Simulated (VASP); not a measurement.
Input of a VASP 6.6.1 run:

Contents of INCAR:

```
SYSTEM = LiH
ALGO     = Normal         ! electronic algorithm
EDIFF    = 1E-7           ! SCF threshold, eV
EDIFFG   = -0.04          ! ionic threshold
ENCUT    = 600            ! plane-wave cutoff, eV
GGA      = PE             ! functional
IBRION   = 2              ! ionic algorithm
ISIF     = 3              ! what is computed and relaxed
ISMEAR   = 0              ! smearing method
LASPH    = .True.         ! aspherical terms in the spheres
LCHARG   = .False.        ! write CHGCAR
LREAL    = .False.        ! projectors in reciprocal space
LWAVE    = .False.        ! write WAVECAR
NELM     = 100            ! most SCF steps
NSW      = 90             ! ionic steps
PREC     = Accurate       ! precision mode
SIGMA    = 0.1            ! smearing width, eV
```

Contents of KPOINTS:

```
k-points
0
Gamma
  12 12 12
  0 0 0
```

Contents of POSCAR:

```
LiH
1.0
    1.1782360000      0.6802548700      8.4436712600
   -1.1782360000      0.6802548700      8.4436712600
    0.0000000000     -1.3605097400      8.4436712600
Li H
4 4
Direct
    0.0000000000      0.0000000000      0.0000000000
    0.5000000000      0.5000000000      0.5000000000
    0.9143689900      0.9143689900      0.9143689900
    0.0856310100      0.0856310100      0.0856310100
    0.7925329800      0.7925329800      0.7925329800
    0.2074670200      0.2074670200      0.2074670200
    0.6241740000      0.6241740000      0.6241740000
    0.3758260000      0.3758260000      0.3758260000
```

Potentials or basis: VASP PAW PBE potentials, release 64 (Li_sv, H).

Command:

```console
$ cat potpaw_PBE.64/Li_sv/POTCAR potpaw_PBE.64/H/POTCAR > POTCAR
$ mpirun -np 1 vasp_std > vasp.out
```

Question: What does it give for the relaxed volume?

Answer: 7.84 Å³/atom.

Question: What does it give for the band gap on the k mesh?

Answer: 3.61 eV (least direct gap 3.68 eV).

Question: Predict the space group after relaxing (to 0.1 Å).

Answer: R-3m (No. 166).

Question: What does it give for the relaxed cell?

Answer: a = 9.597 Å, b = 9.597 Å, c = 9.597 Å, α = 16.58°, β = 16.58°, γ = 16.58°.

Stress tensor (GPa, compression positive):
```
-0.13  0.00  0.00
 0.00 -0.13  0.00
 0.00  0.00 -0.35
```

Caveat: the cutoff is under 1.25 times the usual one of these potentials, so pressure, stress and relaxed cells hold a basis-set (Pulay) error; the volume moved by over 15 % at a fixed basis, so the end points are rough. A k mesh can miss the band edges.

The PBE cell relaxation behind this (8 atoms in its input) needed 52 min on one MPI rank of Intel Xeon 6975P-C (Granite Rapids). The host was shared with other jobs.
